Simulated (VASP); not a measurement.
Write the native input for VASP 6.6.1 that does the following.

```
Task                   : relaxation of shape and atoms at fixed volume
Functional             : PBEsol
Dispersion             : D3(BJ)
Potentials or basis    : VASP PAW PBE potentials, release 64 (W_sv, Se)
Cutoff                 : 600 eV
k mesh                 : 12 × 12 × 2
Occupations            : gaussian, width 0.02 eV
Spin                   : no spin polarisation
Dipole correction      : no
Further INCAR settings : ALGO = Normal; EDIFF = 1e-06; IBRION = 2; EDIFFG = -0.01; NSW = 50; ISIF = 4
```

The structure of WSe2 lies in POSCAR:

```
WSe2
1.0
    3.1978226897      0.0000000000      0.0000000000
   -1.5989113449      2.7693956861      0.0000000000
    0.0000000000      0.0000000000     12.2890937965
W Se
2 4
Direct
    0.3333333333      0.6666666667      0.2500000000
    0.6666666667      0.3333333333      0.7500000000
    0.3333333333      0.6666666667      0.6145805821
    0.6666666667      0.3333333333      0.1145805821
    0.3333333333      0.6666666667      0.8854194179
    0.6666666667      0.3333333333      0.3854194179
```

The input as run:

INCAR

```
ALGO = Normal
EDIFF = 1E-6
EDIFFG = -0.01
ENCUT = 600
GGA = PS
IBRION = 2
ISIF = 4
ISMEAR = 0
IVDW = 12
LASPH = T
LCHARG = F
LREAL = F
LWAVE = F
NELM = 80
NSW = 50
PREC = Accurate
SIGMA = 0.02
```

KPOINTS

```
k-points
0
Gamma
  12 12 2
```

Potentials or basis: VASP PAW PBE potentials, release 64 (W_sv, Se).

Launch:

```sh
$ cat potpaw_PBE.64/W_sv/POTCAR potpaw_PBE.64/Se/POTCAR > POTCAR
$ mpirun -np 1 vasp_std > vasp.out
```

It gave:

| Item | Value |
| --- | --- |
| Energy gained by relaxing | 6.3 meV/atom |
| Ionic steps | 5 |
| Pressure after relaxing | 2.7 GPa |
| Largest force after relaxing | 0.006 eV/Å |
| Band gap on the k mesh | 0.59 eV (least direct gap 1.46 eV) |
| Dispersion energy per atom | -0.492 eV |

Caveat: the PAW data sets were made with another functional, which shifts forces and pressure a little; spin-orbit coupling is left out, which moves the levels of the heavy elements.

Run time: 16 min on 1 thread of Intel Xeon 8259CL (shared host), peak memory 0.37 GiB.
